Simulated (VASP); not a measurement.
# Al2Ru (I4/mmm) in VASP: a series of runs

Al2Ru is run at these levels: PBEsol; tasks: single point.

All numbers are computed with VASP 6.6.1; they aren't measurements. Logs are shortened: lines on timing, memory, paths and dates and some standing lists are left out, and cuts for length are marked.

**1. The cell of the first run**

It takes space group I4/mmm (No. 139, tetragonal). Conventional cell: a = 3.116 Å, b = 3.116 Å, c = 8.406 Å, α = 90.00°, β = 90.00°, γ = 90.00°. Al (site symmetry 4mm) has 5 Ru at 2.58 to 2.86 Å and 9 Al at 2.68 to 3.12 Å within 3.4 Å. Within 3.4 Å of Ru (site symmetry 4/mmm) lie 10 Al at 2.58 to 2.86 Å and 4 Ru at 3.12 Å.

**2. Single point, PBEsol**

INCAR

```
SYSTEM = Al2Ru
ALGO = Fast
EDIFF = 1E-6
ENCUT = 520
GGA = PS
ISIF = 2
ISMEAR = 0
LASPH = .True.
LCHARG = .False.
LREAL = .False.
LWAVE = .False.
NBANDS = 17
NELM = 60
PREC = Accurate
SIGMA = 0.1
```

KPOINTS

```
k-points
0
Gamma
  18 18 18
  0 0 0
```

POSCAR

```
Al2Ru
1.0
   -1.5579152166      1.5579152166      4.2031346239
    1.5579152166     -1.5579152166      4.2031346239
    1.5579152166      1.5579152166     -4.2031346239
Al Ru
2 1
Direct
    0.6591911268      0.6591911268      0.0000000000
    0.3408088732      0.3408088732      0.0000000000
    0.0000000000      0.0000000000      0.0000000000
```

Potentials or basis: VASP PAW PBE potentials, release 64 (Al, Ru_pv).

The run is started by

```console
$ cat potpaw_PBE.64/Al/POTCAR potpaw_PBE.64/Ru_pv/POTCAR > POTCAR
$ mpirun -np 1 vasp_std > vasp.out
```

OUTCAR:

```text
SYSTEM = Al2Ru
   EDIFF = 1E-6
   ENCUT = 520
   GGA = PS
   ISIF = 2
   ISMEAR = 0
   LASPH = .True.
   LREAL = .False.
   NELM = 60
   PREC = Accurate

 ion  position               nearest neighbor table
   1  0.659  0.659  0.000-   3 2.58   3 2.58   3 2.58   3 2.58   2 2.68   2 2.68   2 2.68   2 2.68
                             2 2.68   3 2.86
   2  0.341  0.341  0.000-   3 2.58   3 2.58   3 2.58   3 2.58   1 2.68   1 2.68   1 2.68   1 2.68
                             1 2.68   3 2.86
   3  0.000  0.000  0.000-   1 2.58   1 2.58   1 2.58   2 2.58   1 2.58   2 2.58   2 2.58   2 2.58
                             1 2.86   2 2.86

  LATTYP: Found a body centered tetragonal cell.
 ALAT       =     3.1158304332
 C/A-ratio  =     2.6979225693

  Lattice vectors:

 A1 = (  -1.5579152166,   1.5579152166,   4.2031346239)
 A2 = (   1.5579152166,  -1.5579152166,   4.2031346239)
 A3 = (   1.5579152166,   1.5579152166,  -4.2031346239)

Analysis of symmetry for initial positions (statically):
=====================================================================
 Subroutine PRICEL returns:
 Original cell was already a primitive cell.

 Routine SETGRP: Setting up the symmetry group for a
 body centered tetragonal supercell.

 Subroutine GETGRP returns: Found 16 space group operations
 (whereof 16 operations were pure point group operations)
 out of a pool of 16 trial point group operations.

The static configuration has the point symmetry D_4h.

Analysis of symmetry for dynamics (positions and initial velocities):
=====================================================================
 Subroutine PRICEL returns:
 Original cell was already a primitive cell.

 Routine SETGRP: Setting up the symmetry group for a
 body centered tetragonal supercell.

 Subroutine GETGRP returns: Found 16 space group operations
 (whereof 16 operations were pure point group operations)
 out of a pool of 16 trial point group operations.

The dynamic configuration has the point symmetry D_4h.

 Subroutine INISYM returns: Found 16 space group operations
 (whereof 16 operations are pure point group operations),
 and found     1 'primitive' translations

----------------------------------------------------------------------------------------

                                     Primitive cell

  volume of cell :      40.8057

  direct lattice vectors                    reciprocal lattice vectors
    -1.557915217  1.557915217  4.203134624     0.000000000  0.320941727  0.118958835
     1.557915217 -1.557915217  4.203134624     0.320941727  0.000000000  0.118958835
     1.557915217  1.557915217 -4.203134624     0.320941727  0.320941727  0.000000000

  length of vectors
     4.745581135  4.745581135  4.745581135     0.342278829  0.342278829  0.453880143

  position of ions in fractional coordinates (direct lattice)
     0.659191127  0.659191127  0.000000000
     0.340808873  0.340808873  0.000000000
     0.000000000  0.000000000  0.000000000

  ion indices of the primitive-cell ions
   primitive index   ion index
                 1           1
                 2           2
                 3           3

----------------------------------------------------------------------------------------

 KPOINTS: k-points

Automatic generation of k-mesh.
 Grid dimensions read from file:
 generate k-points for:   18   18   18

 Generating k-lattice:

  Cartesian coordinates                     Fractional coordinates (reciprocal lattice)
     0.000000000  0.017830096  0.006608824     0.055555556  0.000000000  0.000000000
     0.017830096  0.000000000  0.006608824     0.000000000  0.055555556  0.000000000
     0.017830096  0.017830096  0.000000000     0.000000000  0.000000000  0.055555556

  Length of vectors
     0.019015490  0.019015490  0.025215563

  Shift w.r.t. Gamma in fractional coordinates (k-lattice)
     0.000000000  0.000000000  0.000000000

 Subroutine IBZKPT returns following result:
 ===========================================

 Found    480 irreducible k-points:

 Following reciprocal coordinates:
            Coordinates               Weight
  0.000000  0.000000  0.000000      1.000000
  0.055556  0.000000 -0.000000      8.000000
  0.111111  0.000000 -0.000000      8.000000
  0.166667 -0.000000  0.000000      8.000000
  0.222222 -0.000000  0.000000      8.000000
  0.277778  0.000000  0.000000      8.000000
[... 16 lines left out ...]
 -0.277778  0.055556  0.000000     16.000000
 -0.222222  0.055556  0.000000     16.000000
 [... further k-points ...]
   k-points           NKPTS =    480   k-points in BZ     NKDIM =    480   number of bands    NBANDS=     17
   number of dos      NEDOS =    301   number of ions     NIONS =      3
   total plane-waves  NPLWV =  46656
   dimension x,y,z NGX =    36 NGY =   36 NGZ =   36
   dimension x,y,z NGXF=    72 NGYF=   72 NGZF=   72
   ions per type =               2   1
   NGX,Y,Z   is equivalent  to a cutoff of  12.61, 12.61, 12.61 a.u.
   NGXF,Y,Z  is equivalent  to a cutoff of  25.22, 25.22, 25.22 a.u.
 SYSTEM =  Al2Ru
   PREC   = accura    normal or accurate (medium, high low for compatibility)
   ISTART =      0    job   : 0-new  1-cont  2-samecut
   ICHARG =      2    charge: 1-file 2-atom 10-const
   ISPIN  =      1    spin polarized calculation?
   LNONCOLLINEAR =      F non collinear calculations
   LSORBIT =      F    spin-orbit coupling
   LASPH  =      T    aspherical Exc in radial PAW
   ENCUT  =  520.0 eV  38.22 Ry    6.18 a.u.   8.82  8.82  8.82*2*pi/ulx,y,z
   NELM   =     60;   NELMIN=  2; NELMDL= -5     # of ELM steps
   EDIFF  = 0.1E-05   stopping-criterion for ELM
   LREAL  =      F    real-space projection
   EDIFFG = 0.1E-04   stopping-criterion for IOM
   NSW    =      0    number of steps for IOM
   IBRION =     -1    ionic relax: 0-MD 1-quasi-New 2-CG
   NFREE  =      0    steps in history (QN), initial steepest desc. (CG)
   ISIF   =      2    stress and relaxation
   ISYM   =      2    0-nonsym 1-usesym 2-fastsym
   POTIM  = 0.5000    time-step for ionic-motion
   TEBEG  =    0.0;   TEEND  =   0.0 temperature during run
   PSTRESS=    0.0 pullay stress
   NELECT =      20.0000    total number of electrons
   NUPDOWN=      -1.0000    fix difference up-down
   EMIN   =  10.00;   EMAX   =-10.00  energy-range for DOS
   EFERMI =   0.00;   METHOD = LEGACY
   ISMEAR =     0;   SIGMA  =   0.10  broadening in eV -4-tet -1-fermi 0-gaus
   EFERMI_NEDOS =   21; number of points for ismear=-14 and -15
   IALGO  =     68    algorithm
   IMIX   =      4    mixing-type and parameters
     AMIX     =   0.40;   BMIX     =  1.00
     AMIX_MAG =   1.60;   BMIX_MAG =  1.00
  volume/ion in A,a.u.               =      13.60        91.79
  Fermi-wavevector in a.u.,A,eV,Ry     =   1.290757  2.439177 22.668039  1.666054
  Thomas-Fermi vector in A             =   2.422569
   LORBIT       =      0    0 simple, 1 ext, 2 COOP (PROOUT), +10 PAW based schemes
   GGA     = PS    functional components
   LHFCALC =     F    Hartree Fock is set to
   AEXX    =    0.0000 exact exchange contribution
   IVDW    =     0    specifies the selected vdW correction
   LEPSILON=     F    determine dielectric tensor
   LRPA    =     F    only Hartree local field effects (RPA)
 non-spin polarized calculation
 RMM-DIIS sequential band-by-band and
 Gauss-broadening in eV      SIGMA  =   0.10
  energy-cutoff  :      520.00
  volume of cell :       40.81
 maximum number of plane-waves:      1118
   NGX = 17   NGY = 17   NGZ = 17

 number of electron      20.0000000 magnetization

 Free energy of the ion-electron system (eV)
  ---------------------------------------------------
  ext. energy  EPLUGINS =         0.00000000
  ---------------------------------------------------
  free energy    TOTEN  =       -20.32858013 eV

  energy without entropy =      -20.32728536  energy(sigma->0) =      -20.32793275

 E-fermi :  10.6341     XC(G=0): -12.0575

 val. band max:       10.6270655560   @ k =  -0.2778   0.1667   0.0556
 cond. band min:      10.6362340250   @ k =  -0.2778   0.2222   0.0000
 fundamental gap:      0.0091684690
 Fermi energy:        10.6340938550

 k-point     1 :       0.0000    0.0000    0.0000
  band No.  band energies     occupation
      1     -31.9629      2.00000
      2     -31.9629      2.00000
      3     -31.8787      2.00000
      4      -0.3469      2.00000
      5       5.1552      2.00000
      6       6.7544      2.00000
[... 9 lines left out ...]
     16      16.9026      0.00000
     17      18.4070      0.00000

 k-point     2 :       0.0556    0.0000   -0.0000
  band No.  band energies     occupation
      1     -31.9671      2.00000
      2     -31.9625      2.00000
      3     -31.8783      2.00000
      4      -0.2886      2.00000
      5       5.1823      2.00000
      6       6.7752      2.00000
[... 9 lines left out ...]
     16      17.1749      0.00000
     17      18.9363      0.00000

 k-point     3 :       0.1111    0.0000   -0.0000
  band No.  band energies     occupation
      1     -31.9790      2.00000
      2     -31.9615      2.00000
      3     -31.8772      2.00000
      4      -0.1147      2.00000
      5       5.2585      2.00000
      6       6.8312      2.00000
[... 9 lines left out ...]
     16      17.6802      0.00000
     17      20.0246      0.00000

 k-point     4 :       0.1667   -0.0000    0.0000
  band No.  band energies     occupation
      1     -31.9972      2.00000
      2     -31.9599      2.00000
      3     -31.8755      2.00000
      4       0.1715      2.00000
      5       5.3674      2.00000
      6       6.8899      2.00000
[... 9 lines left out ...]
     16      18.3531      0.00000
     17      21.2211      0.00000
[... 343 lines left out ...]
      1     -32.0649      2.00000
      2     -31.9580      2.00000
      3     -31.8684      2.00000
      4       1.6119      2.00000
      5       5.4804      2.00000
      6       6.4634      2.00000
[... 9 lines left out ...]
     16      19.9465      0.00000
     17      20.5733      0.00000

 k-point    23 :      -0.2778    0.0556    0.0000
  band No.  band energies     occupation
      1     -32.0428      2.00000
      2     -31.9600      2.00000
      3     -31.8705      2.00000
      4       1.0446      2.00000
      5       5.6811      2.00000
      6       6.5661      2.00000
[... 9 lines left out ...]
     16      19.4041      0.00000
     17      21.0031      0.00000

 k-point    24 :      -0.2222    0.0556    0.0000
  band No.  band energies     occupation
      1     -32.0191      2.00000
      2     -31.9621      2.00000
      3     -31.8728      2.00000
      4       0.5660      2.00000
      5       5.6430      2.00000
      6       6.8213      2.00000
[... 9 lines left out ...]
     16      18.8754      0.00000
     17      21.6076      0.00000

 [... further k-points ...]
[... 5 lines left out ...]
  --------------------------------------------------------------------------------------
  -------------------------------------------------------------------------------------
  Total        0.2732247      0.2732247      0.2806687      0.0000000      0.0000000     -0.0000000
  in kB       10.7277730     10.7277730     11.0200523      0.0000000      0.0000000     -0.0000000
  external PRESSURE =      10.8251995 kB  Pullay stress =       0.0000000 kB

 VOLUME and BASIS-vectors are now :
 -----------------------------------------------------------------------------
  energy-cutoff  :      520.00
  volume of cell :       40.81
      direct lattice vectors                 reciprocal lattice vectors
    -1.557915217  1.557915217  4.203134624     0.000000000  0.320941727  0.118958835
     1.557915217 -1.557915217  4.203134624     0.320941727  0.000000000  0.118958835
     1.557915217  1.557915217 -4.203134624     0.320941727  0.320941727  0.000000000

 POSITION                                       TOTAL-FORCE (eV/Angst)
 -----------------------------------------------------------------------------------
      0.00000      0.00000      5.54134        -0.000000     -0.000000      0.003612
      0.00000      0.00000      2.86493         0.000000      0.000000     -0.003612
      0.00000      0.00000      0.00000        -0.000000     -0.000000      0.000000
 -----------------------------------------------------------------------------------
    total drift:                               -0.000000     -0.000000      0.000000

  FREE ENERGIE OF THE ION-ELECTRON SYSTEM (eV)
  ---------------------------------------------------
  free  energy   TOTEN  =       -20.3285801339 eV

  energy  without entropy=      -20.3272853642  energy(sigma->0) =      -20.32793275
```

It took 19 min on 1 thread of Intel Xeon 8259CL, shared host; peak memory 0.46 GiB.

Results:

* Free energy: -20.3286 eV
* Pressure: 1.1 GPa
* Largest force: 0.004 eV/Å
* Band gap on the k mesh: zero (bands 10 and 11 overlap by 0.18 eV)

Forces in eV/Å, atoms in the order of the input:
```
Al   0.000  0.000  0.004
Al   0.000  0.000 -0.004
Ru   0.000  0.000  0.000
```

Levels at points of the mesh, in eV from the Fermi level:
```
           k point  band 6  band 7  band 8  band 9  band 10  band 11  band 12  band 13  band 14  band 15
(0.00, 0.00, 0.00)   -3.88   -2.02   -2.02   -1.96    -0.98     2.44     4.64     6.12     6.12     6.27
(0.50, 0.00, 0.00)   -4.66   -2.96   -2.76   -2.59    -1.45     0.58     3.09     5.13     7.00     8.50
(0.50, 0.50, 0.00)   -3.51   -3.45   -3.13   -1.28    -0.36     0.27     1.85     2.03     4.79     5.41
(0.50, 0.50, 0.50)   -4.04   -2.65   -1.58   -1.58    -0.95     3.14     3.14     6.30     6.55     8.54
```

Caveat: the PAW data sets were made with another functional, which shifts forces and pressure a little.

**3. Single point, PBEsol**

This run uses another cell than the first one, of 13.75 Å³/atom.

INCAR

```
SYSTEM = Al2Ru
PREC = Accurate
ENCUT = 520
EDIFF = 1E-7
ISMEAR = 0
SIGMA = 0.1
LREAL = .False.
LASPH = .True.
NELM = 60
ALGO = Fast
ISIF = 2
LWAVE = .False.
LCHARG = .True.
GGA = PS
LELF = .True.
LVHAR = .True.
NBANDS = 17
```

KPOINTS

```
regular mesh
0
Gamma
  18 18 18
  0 0 0
```

POSCAR

```
Al2Ru
1.0
   -1.5635773631      1.5635773631      4.2195819904
    1.5635773631     -1.5635773631      4.2195819904
    1.5635773631      1.5635773631     -4.2195819904
Al Ru
2 1
Direct
    0.6589864330      0.6589864330      0.0000000000
    0.3410135670      0.3410135670      0.0000000000
    0.0000000000      0.0000000000      0.0000000000
```

Potentials or basis: VASP PAW PBE potentials, release 64 (Al, Ru_pv).

The run is started by

```console
$ cat potpaw_PBE.64/Al/POTCAR potpaw_PBE.64/Ru_pv/POTCAR > POTCAR
$ mpirun -np 1 vasp_std > vasp.out
```

It took 19 min on 1 thread of Intel Xeon 8259CL, shared host; peak memory 0.47 GiB.

It converged, with:

```
Free energy            : -20.3289 eV
Pressure               : -0.9 GPa
Band gap on the k mesh : zero (bands 10 and 11 overlap by 0.19 eV)
```

Levels at points of the mesh, in eV from the Fermi level:
| k point | band 6 | band 7 | band 8 | band 9 | band 10 | band 11 | band 12 | band 13 | band 14 | band 15 |
| --- | --- | --- | --- | --- | --- | --- | --- | --- | --- | --- |
| (0.00, 0.00, 0.00) | -3.83 | -2.00 | -2.00 | -1.96 | -0.98 | 2.40 | 4.66 | 6.07 | 6.07 | 6.22 |
| (0.50, 0.00, 0.00) | -4.61 | -2.92 | -2.74 | -2.56 | -1.43 | 0.56 | 3.04 | 5.11 | 6.96 | 8.44 |
| (0.50, 0.50, 0.00) | -3.48 | -3.41 | -3.09 | -1.28 | -0.36 | 0.25 | 1.81 | 2.02 | 4.77 | 5.32 |
| (0.50, 0.50, 0.50) | -3.99 | -2.61 | -1.56 | -1.56 | -0.95 | 3.12 | 3.12 | 6.29 | 6.49 | 8.46 |

Caveat: the PAW data sets were made with another functional, which shifts forces and pressure a little.

**4. Single point, PBEsol (12.04 Å³/atom)**

This run uses another cell than the first one, of 12.04 Å³/atom.

INCAR

```
PREC = Accurate
ENCUT = 520
EDIFF = 1E-7
ISMEAR = 0
SIGMA = 0.1
LREAL = F
LASPH = T
NELM = 60
ALGO = Fast
ISIF = 2
LWAVE = F
LCHARG = T
GGA = PS
LELF = T
LVHAR = T
NBANDS = 17
```

KPOINTS

```
regular mesh
0
Gamma
  18 18 18
```

POSCAR

```
Al2Ru
1.0
   -1.4966852391      1.4966852391      4.0298696965
    1.4966852391     -1.4966852391      4.0298696965
    1.4966852391      1.4966852391     -4.0298696965
Al Ru
2 1
Direct
    0.6614537477      0.6614537477      0.0000000000
    0.3385462523      0.3385462523      0.0000000000
    0.0000000000      0.0000000000      0.0000000000
```

The run is started by

```console
$ cat potpaw_PBE.64/Al/POTCAR potpaw_PBE.64/Ru_pv/POTCAR > POTCAR
$ mpirun -np 1 vasp_std > vasp.out
```

Wall time 4.1 min (1 thread of Intel Xeon 6975P-C (Granite Rapids), shared host); peak memory 0.43 GiB.

The run converged. Its results:

```yaml
Free_energy: -19.9109 eV
Pressure: 30.3 GPa
Band_gap_on_the_k_mesh: zero (bands 10 and 11 overlap by 0.17 eV)
```

Levels at points of the mesh, in eV from the Fermi level:
```csv
k point,band 6,band 7,band 8,band 9,band 10,band 11,band 12,band 13,band 14,band 15
"(0.00, 0.00, 0.00)",-4.51,-2.29,-2.29,-1.95,-1.02,2.97,4.33,6.74,6.74,6.89
"(0.50, 0.00, 0.00)",-5.21,-3.45,-2.94,-2.91,-1.66,0.83,3.72,5.35,7.41,9.09
"(0.50, 0.50, 0.00)",-3.97,-3.90,-3.59,-1.22,-0.28,0.47,2.19,2.35,5.00,6.53
"(0.50, 0.50, 0.50)",-4.72,-3.15,-1.78,-1.78,-0.99,3.44,3.44,6.35,7.21,9.47
```

Caveat: the cell stands under pressure; the PAW data sets were made with another functional, which shifts forces and pressure a little.

(Continued in part 2 of 2.)

The gap in the log of VASP goes by the Fermi energy; the results here count the filled bands.